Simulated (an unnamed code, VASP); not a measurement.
**Two plane-wave programs on Rb2PtAuC6N6**

Contents of INCAR:

```
PREC = Accurate ; ENCUT = 600
EDIFF = 1E-6 ; ISMEAR = 0
SIGMA = 0.1 ; LREAL = Auto
LASPH = T ; NELM = 60
ALGO = Normal ; ISIF = 3
LWAVE = F ; LCHARG = F
GGA = PE ; IBRION = 2
NSW = 90 ; EDIFFG = -0.04
```

File KPOINTS:

```
Automatic mesh
0
Gamma
  4 4 4
```

File POSCAR:

```
Rb2PtAuC6N6
1.0
    0.0000000000      5.0945000000      5.0945000000
    5.0945000000      0.0000000000      5.0945000000
    5.0945000000      5.0945000000      0.0000000000
Rb Pt C Au N
2 1 6 1 6
Direct
    0.2500000000      0.2500000000      0.2500000000
    0.7500000000      0.7500000000      0.7500000000
    0.0000000000      0.0000000000      0.0000000000
    0.8118559200      0.1881440800      0.1881440800
    0.1881440800      0.8118559200      0.1881440800
    0.1881440800      0.1881440800      0.8118559200
    0.1881440800      0.8118559200      0.8118559200
    0.8118559200      0.1881440800      0.8118559200
    0.8118559200      0.8118559200      0.1881440800
    0.5000000000      0.5000000000      0.5000000000
    0.6970262000      0.3029738000      0.3029738000
    0.3029738000      0.6970262000      0.3029738000
    0.3029738000      0.3029738000      0.6970262000
    0.3029738000      0.6970262000      0.6970262000
    0.6970262000      0.3029738000      0.6970262000
    0.6970262000      0.6970262000      0.3029738000
```

Input for the unnamed code:

```yaml
crystal:
  lattice:
    - [0.0, 5.0945, 5.0945]
    - [5.0945, 0.0, 5.0945]
    - [5.0945, 5.0945, 0.0]
  atoms:
    - { symbol: Rb, position: [0.25, 0.25, 0.25] }
    - { symbol: Rb, position: [0.75, 0.75, 0.75] }
    - { symbol: Pt, position: [0.0, 0.0, 0.0] }
    - { symbol: C, position: [0.81185592, 0.18814408, 0.18814408] }
    - { symbol: C, position: [0.18814408, 0.81185592, 0.18814408] }
    - { symbol: C, position: [0.18814408, 0.18814408, 0.81185592] }
    - { symbol: C, position: [0.18814408, 0.81185592, 0.81185592] }
    - { symbol: C, position: [0.81185592, 0.18814408, 0.81185592] }
    - { symbol: C, position: [0.81185592, 0.81185592, 0.18814408] }
    - { symbol: Au, position: [0.5, 0.5, 0.5] }
    - { symbol: "N", position: [0.6970262, 0.3029738, 0.3029738] }
    - { symbol: "N", position: [0.3029738, 0.6970262, 0.3029738] }
    - { symbol: "N", position: [0.3029738, 0.3029738, 0.6970262] }
    - { symbol: "N", position: [0.3029738, 0.6970262, 0.6970262] }
    - { symbol: "N", position: [0.6970262, 0.3029738, 0.6970262] }
    - { symbol: "N", position: [0.6970262, 0.6970262, 0.3029738] }
basis:
  ecutwfc: 420
kpoints:
  mp_grid: { grid: [4, 4, 4] }
hamiltonian:
  xc: pbe
scf:
  occupations: { method: gaussian, width: 0.1 }
  lower_state_search: "off"
output:
  forces: true
  stress: true
  eigenvalues: true
relax:
  adjacent_minimum: "off"
  f_tol: 0.04
  max_steps: 70
  cell: { stress_tol: 0.4 }
```

Alike in both runs: task relaxation of cell and atoms; functional PBE; k mesh 4 × 4 × 4; occupations gaussian, width 0.1 eV; no spin polarisation.

```csv
,VASP,unnamed code
version,VASP 6.6.1,unnamed code
potentials or method,"VASP PAW PBE potentials, release 64 (Rb_sv, Pt, C, Au, N), cutoff 600 eV","scalar-relativistic, plane waves, PAW"
valence electrons in the cell,93,109
```

```csv
,VASP,unnamed code,unnamed code less VASP
"gap on the k mesh at the Fermi level, each at its own relaxed structure (eV)",none,none,-
relaxed volume (Å³/atom),23.65,23.87,+0.223
relaxed length of the cell vector where the two differ most in proportion (Å),8.119,8.144,+0.0255
```

A gap of «none» marks a metal or a gap that the smearing closes. VASP's potentials hold 93 valence electrons a cell and the unnamed code's 109, so a difference there can come from the potentials and not from the codes.

Spin-orbit coupling is off throughout. Noted on VASP's run: the standard files for N, O and F lose accuracy on very short bonds; the volume moved by over 15 %.

Time and hardware:

|  | unnamed code | VASP |
| --- | --- | --- |
| wall time | 138 s | not given |
| run on | 1 thread | 1 core |
| processor | AMD EPYC 7R13 (Zen 3) | Intel Xeon 6975P-C (Granite Rapids) |
| launch command | `dft run input.yaml --threads 1 --pin off --max-ram 2560MiB --backend cpu --events-out ev --progress --plain --runs-dir out` | `mpirun -np 1 vasp_std > vasp.out` |

Each time is that of a single run on a shared host, so it is rough. The unnamed code's time covers its whole relaxation, of 10 steps. The unnamed code was a development build. These times show the scale of the cost.
